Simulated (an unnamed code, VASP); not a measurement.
**KI in VASP and in the unnamed code**

Contents of POSCAR:

```
KI
1.0
    6.0992511709      0.0000000000      0.0000000000
   -3.0496255855      5.2821064581      0.0000000000
    0.0000000000      0.0000000000      7.1088232628
K I
2 2
Direct
    0.3333333333      0.6666666667     -0.0625000000
    0.6666666667      0.3333333333      0.4375000000
    0.3333333333      0.6666666667      0.4375000000
    0.6666666667      0.3333333333      0.9375000000
```

INCAR.step1

```
PREC = Accurate
ENCUT = 520
ISMEAR = 0
SIGMA = 0.01
LREAL = False
LASPH = True
NELM = 100
NBANDS = 24
GGA = PE
ALGO = Normal
EDIFF = 1E-4
LWAVE = True
LCHARG = False
```

File INCAR.step2:

```
PREC = Accurate
ENCUT = 520
EDIFF = 1E-7
ISMEAR = 0
SIGMA = 0.01
LREAL = False
LASPH = True
NELM = 100
ALGO = Normal
ISIF = 2
LWAVE = False
LCHARG = False
METAGGA = R2SCAN
LMIXTAU = True
NBANDS = 24
ISTART = 1
```

The input KPOINTS:

```
Automatic mesh
0
Gamma
  6 6 4
```

Input for the unnamed code:

```yaml
crystal:
  lattice:
    - [6.0992511709, 0.0, 0.0]
    - [-3.0496255855, 5.2821064581, 0.0]
    - [0.0, 0.0, 7.1088232628]
  atoms:
    - { symbol: K, position: [0.3333333333, 0.6666666667, -0.0625] }
    - { symbol: K, position: [0.6666666667, 0.3333333333, 0.4375] }
    - { symbol: I, position: [0.3333333333, 0.6666666667, 0.4375] }
    - { symbol: I, position: [0.6666666667, 0.3333333333, 0.9375] }
kpoints:
  mp_grid: { grid: [6, 6, 4] }
hamiltonian:
  xc: r2scan
scf:
  occupations: { method: fixed }
  n_extra_bands: 5
output:
  forces: true
  stress: true
  eigenvalues: true
```

Alike in both runs: task single point; functional r2SCAN; k mesh 6 × 6 × 4; no spin polarisation.

```csv
,VASP,unnamed code
version,VASP 6.6.1,unnamed code
potentials or method,"VASP PAW PBE potentials, release 64 (K_sv, I)","plane waves, PAW"
plane-wave cutoff (eV),520,500
occupations,"gaussian, width 0.01 eV",fixed
valence electrons in the cell,32,52
```

The unnamed code gave:

| Item | Value |
| --- | --- |
| gap on the k mesh at the Fermi level (eV) | 4.32 |
| pressure (GPa) | -0.2 |

Question: Which values does VASP return?

Answer: gap on the k mesh at the Fermi level (eV): 4.32; pressure (GPa): -0.3.

VASP's potentials were made for PBE, not for r2SCAN. VASP's potentials hold 32 valence electrons a cell and the unnamed code's 52, so a difference there can come from the potentials and not from the codes.

Spin-orbit coupling is off throughout.

Cost of the runs:

- unnamed code: 17 s of wall time on 2 threads of an Arm Neoverse N1, started by `dft run input.yaml --threads 2 --pin off --max-ram 2764MiB --backend cpu --events-out ev --progress --plain --runs-dir out`.

Each time is that of a single run on a shared host, so it is rough. A run may also have computed things that aren't shown. The unnamed code was a development build.
